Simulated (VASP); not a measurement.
# BC7 (Fm-3m) in VASP: single point with PBE

Aim: the single point of BC7 with PBE.

All numbers are computed with VASP 6.6.1; they aren't measurements. Logs are shortened: lines on timing, memory, paths and dates and some standing lists are left out, and cuts for length are marked.

**1. The cell of the first run**

Symmetry: Fm-3m, No. 225, cubic system. The conventional cell has a = 6.130 Å, b = 6.130 Å, c = 6.130 Å, α = 90.00°, β = 90.00°, γ = 90.00°. B (site symmetry m-3m) has 12 C at 2.17 Å within 2.9 Å. C (site symmetry m-3m) has 12 C at 2.17 Å within 2.9 Å. Within 2.9 Å of C (site symmetry mmm) lie 2 B at 2.17 Å and 10 C at 2.17 Å.

The cell was generated, and may not be a known phase.

**2. Single point, PBE**

INCAR reads:

```
ALGO     = Normal         # electronic algorithm
EDIFF    = 1E-6           # SCF threshold, eV
ENCUT    = 600            # plane-wave cutoff, eV
GGA      = PE             # functional
GGA_COMPAT= False        
ISIF     = 2              # what is computed and relaxed
ISMEAR   = 0              # smearing method
LASPH    = True           # aspherical terms in the spheres
LCHARG   = False          # write CHGCAR
LREAL    = False          # projectors in reciprocal space
LWAVE    = False          # write WAVECAR
NBANDS   = 26             # bands
NELM     = 120            # most SCF steps
PREC     = Accurate       # precision mode
SIGMA    = 0.2            # smearing width, eV
```

KPOINTS reads:

```
k-points
0
Gamma
  4 4 4
```

POSCAR reads:

```
BC7
1.0
    0.0000000000      3.0651816320      3.0651816320
    3.0651816320      0.0000000000      3.0651816320
    3.0651816320      3.0651816320      0.0000000000
B C
1 7
Direct
    0.5000000000      0.5000000000      0.5000000000
    0.0000000000      0.0000000000      0.0000000000
    0.0000000000      0.5000000000      0.0000000000
    0.5000000000      0.0000000000      0.0000000000
    0.0000000000      0.5000000000      0.5000000000
    0.5000000000      0.0000000000      0.5000000000
    0.0000000000      0.0000000000      0.5000000000
    0.5000000000      0.5000000000      0.0000000000
```

Potentials or basis: VASP PAW PBE potentials, release 64 (B, C).

Command:

```console
$ cat potpaw_PBE.64/B/POTCAR potpaw_PBE.64/C/POTCAR > POTCAR
$ mpirun -np 1 vasp_std > vasp.out
```

OUTCAR:

```text
EDIFF = 1E-6
   ENCUT = 600
   GGA = PE
   ISIF = 2
   ISMEAR = 0
   LASPH = True
   LREAL = False
   NELM = 120
   PREC = Accurate

 ion  position               nearest neighbor table
   1  0.500  0.500  0.500-
   2  0.000  0.000  0.000-
   3  0.000  0.500  0.000-
   4  0.500  0.000  0.000-
   5  0.000  0.500  0.500-
   6  0.500  0.000  0.500-
   7  0.000  0.000  0.500-
   8  0.500  0.500  0.000-

  LATTYP: Found a face centered cubic cell.
 ALAT       =     6.1303632640

  Lattice vectors:

 A1 = (   0.0000000000,   3.0651816320,   3.0651816320)
 A2 = (   3.0651816320,   0.0000000000,   3.0651816320)
 A3 = (   3.0651816320,   3.0651816320,   0.0000000000)

Analysis of symmetry for initial positions (statically):
=====================================================================
 Subroutine PRICEL returns:
 Original cell was already a primitive cell.

 Routine SETGRP: Setting up the symmetry group for a
 face centered cubic supercell.

 Subroutine GETGRP returns: Found 48 space group operations
 (whereof 48 operations were pure point group operations)
 out of a pool of 48 trial point group operations.

The static configuration has the point symmetry O_h .

Analysis of symmetry for dynamics (positions and initial velocities):
=====================================================================
 Subroutine PRICEL returns:
 Original cell was already a primitive cell.

 Routine SETGRP: Setting up the symmetry group for a
 face centered cubic supercell.

 Subroutine GETGRP returns: Found 48 space group operations
 (whereof 48 operations were pure point group operations)
 out of a pool of 48 trial point group operations.

The dynamic configuration has the point symmetry O_h .

 Subroutine INISYM returns: Found 48 space group operations
 (whereof 48 operations are pure point group operations),
 and found     1 'primitive' translations

----------------------------------------------------------------------------------------

                                     Primitive cell

  volume of cell :      57.5968

  direct lattice vectors                    reciprocal lattice vectors
[... 82 lines left out ...]
   EDIFF  = 0.1E-05   stopping-criterion for ELM
   LREAL  =      F    real-space projection
   EDIFFG = 0.1E-04   stopping-criterion for IOM
   NSW    =      0    number of steps for IOM
   IBRION =     -1    ionic relax: 0-MD 1-quasi-New 2-CG
   NFREE  =      0    steps in history (QN), initial steepest desc. (CG)
   ISIF   =      2    stress and relaxation
   ISYM   =      2    0-nonsym 1-usesym 2-fastsym
   POTIM  = 0.5000    time-step for ionic-motion
   TEBEG  =    0.0;   TEEND  =   0.0 temperature during run
   PSTRESS=    0.0 pullay stress
   NELECT =      31.0000    total number of electrons
   NUPDOWN=      -1.0000    fix difference up-down
   EMIN   =  10.00;   EMAX   =-10.00  energy-range for DOS
   EFERMI =   0.00;   METHOD = LEGACY
   ISMEAR =     0;   SIGMA  =   0.20  broadening in eV -4-tet -1-fermi 0-gaus
   EFERMI_NEDOS =   21; number of points for ismear=-14 and -15
   IALGO  =     38    algorithm
   IMIX   =      4    mixing-type and parameters
     AMIX     =   0.40;   BMIX     =  1.00
     AMIX_MAG =   1.60;   BMIX_MAG =  1.00
  volume/ion in A,a.u.               =       7.20        48.59
  Fermi-wavevector in a.u.,A,eV,Ry     =   1.331668  2.516487 24.127738  1.773339
  Thomas-Fermi vector in A             =   2.460661
   LORBIT       =      0    0 simple, 1 ext, 2 COOP (PROOUT), +10 PAW based schemes
   GGA     = PE    functional components
   LHFCALC =     F    Hartree Fock is set to
   AEXX    =    0.0000 exact exchange contribution
   IVDW    =     0    specifies the selected vdW correction
   LEPSILON=     F    determine dielectric tensor
   LRPA    =     F    only Hartree local field effects (RPA)
 non-spin polarized calculation
 Gauss-broadening in eV      SIGMA  =   0.20
  energy-cutoff  :      600.00
  volume of cell :       57.60
 maximum number of plane-waves:      1928
 NGX is ok and might be reduce to    36

 number of electron      31.0000000 magnetization

 Free energy of the ion-electron system (eV)
  ---------------------------------------------------
  ext. energy  EPLUGINS =         0.00000000
  ---------------------------------------------------
  free energy    TOTEN  =       -37.91960117 eV

  energy without entropy =      -37.83963312  energy(sigma->0) =      -37.87961715

 E-fermi :   8.0948     XC(G=0): -12.6826

 val. band max:        8.0155305485   @ k =   0.2500   0.2500   0.0000
 cond. band min:       8.1378258641   @ k =   0.5000   0.2500   0.0000
 fundamental gap:      0.1222953156
 Fermi energy:         8.0948015031

 k-point     1 :       0.0000    0.0000    0.0000
  band No.  band energies     occupation
      1     -10.8933      2.00000
      2      -1.6698      2.00000
      3      -1.6698      2.00000
      4      -1.6698      2.00000
      5      -0.9306      2.00000
      6      -0.8359      2.00000
[... 221 lines left out ...]
     25      11.6100      0.00000
     26      11.8875      0.00000

------------------------ aborting loop because EDIFF is reached ----------------------------------------

  FORCE on cell =-STRESS in cart. coord.  units (eV):
  Direction    XX          YY          ZZ          XY          YZ          ZX
  --------------------------------------------------------------------------------------
  -------------------------------------------------------------------------------------
  Total       -0.2126353     -0.2126353     -0.2126353      0.0000000      0.0000000      0.0000000
  in kB       -5.9148996     -5.9148996     -5.9148996      0.0000000      0.0000000      0.0000000
  external PRESSURE =      -5.9148996 kB  Pullay stress =       0.0000000 kB

 VOLUME and BASIS-vectors are now :
 -----------------------------------------------------------------------------
  energy-cutoff  :      600.00
  volume of cell :       57.60
      direct lattice vectors                 reciprocal lattice vectors
     0.000000000  3.065181632  3.065181632    -0.163122470  0.163122470  0.163122470
     3.065181632  0.000000000  3.065181632     0.163122470 -0.163122470  0.163122470
     3.065181632  3.065181632  0.000000000     0.163122470  0.163122470 -0.163122470

 POSITION                                       TOTAL-FORCE (eV/Angst)
 -----------------------------------------------------------------------------------
      3.06518      3.06518      3.06518        -0.000000      0.000000     -0.000000
      0.00000      0.00000      0.00000         0.000000      0.000000      0.000000
      1.53259      0.00000      1.53259        -0.000000      0.000000      0.000000
      0.00000      1.53259      1.53259        -0.000000      0.000000     -0.000000
      3.06518      1.53259      1.53259        -0.000000      0.000000     -0.000000
      1.53259      3.06518      1.53259         0.000000     -0.000000      0.000000
      1.53259      1.53259      0.00000         0.000000     -0.000000     -0.000000
      1.53259      1.53259      3.06518         0.000000     -0.000000     -0.000000
 -----------------------------------------------------------------------------------
    total drift:                                0.000000     -0.000000      0.000000

  FREE ENERGIE OF THE ION-ELECTRON SYSTEM (eV)
  ---------------------------------------------------
  free  energy   TOTEN  =       -37.9196011703 eV

  energy  without entropy=      -37.8396331202  energy(sigma->0) =      -37.87961715
```

It took 15 s on 1 thread of Intel Xeon 8481C, shared host; peak memory 0.2 GiB.

What came out:

| Quantity | Value |
| --- | --- |
| Free energy | -37.9196 eV |
| Pressure | -0.6 GPa |
| Band gap on the k mesh | zero (an odd number of electrons rules out a gap without spin polarisation) |

Caveat: the k points lie up to 0.44 Å⁻¹ apart, too coarse for converged energies and pressures of a metal; an odd number of electrons without spin polarisation forces a metal; a magnetic or distorted state may lie lower.

The gap in the log of VASP goes by the Fermi energy; the results here count the filled bands.